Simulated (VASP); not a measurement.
Input of a VASP 6.6.1 run:

INCAR

```
PREC     = Accurate       # precision mode
ENCUT    = 600            # plane-wave cutoff, eV
EDIFF    = 1E-6           # SCF threshold, eV
ISMEAR   = 0              # smearing method
SIGMA    = 0.02           # smearing width, eV
LREAL    = False          # projectors in reciprocal space
LASPH    = True           # aspherical terms in the spheres
NELM     = 200            # most SCF steps
ALGO     = Normal         # electronic algorithm
ISIF     = 2              # what is computed and relaxed
LWAVE    = False          # write WAVECAR
LCHARG   = True           # write CHGCAR
GGA      = PE             # functional
LELF     = True           # ELF
LVHAR    = True         
NBANDS   = 28             # bands
GGA_COMPAT= False        
LMAXMIX  = 6              # l up to which the mixer works
```

Contents of KPOINTS:

```
regular mesh
0
Gamma
  8 8 4
```

File POSCAR:

```
La2O3
1.0
    3.9401169835      0.0058609991     -0.0008064604
   -1.9747422549      3.4094575245      0.0353256673
    0.0008356353     -0.0628664792      6.1880352058
La O
2 3
Direct
    0.6695989707      0.3195560620      0.7538698228
    0.3362233227      0.6529743788      0.2486371953
    0.6695796214      0.3195936261      0.3559632522
    0.3362417027      0.6529363995      0.6465424720
    0.0029089091     -0.0137360434      0.0012528132
```

Potentials or basis: VASP PAW PBE potentials, release 64 (La, O).

Command:

```sh
$ cat potpaw_PBE.64/La/POTCAR potpaw_PBE.64/O/POTCAR > POTCAR
$ mpirun -np 1 vasp_std > vasp.out
```

What does it give for the largest force?

0.014 eV/Å.

Estimate the pressure.

-0.4 GPa.

Estimate the band gap on the k mesh.

3.85 eV (least direct gap 4.07 eV).

Forces in eV/Å, atoms in the order of the input:
```
La   0.000  0.000 -0.014
La   0.000  0.000  0.014
O    0.000  0.000 -0.005
O    0.000  0.000  0.005
O    0.000  0.000  0.000
```

Caveat: spin-orbit coupling is left out, which moves the levels of the heavy elements. A k mesh can miss the band edges.

The PBE single point behind this (5 atoms in its input) took 11 min on one MPI rank of virtual AMD Turin. The host was shared with other jobs.
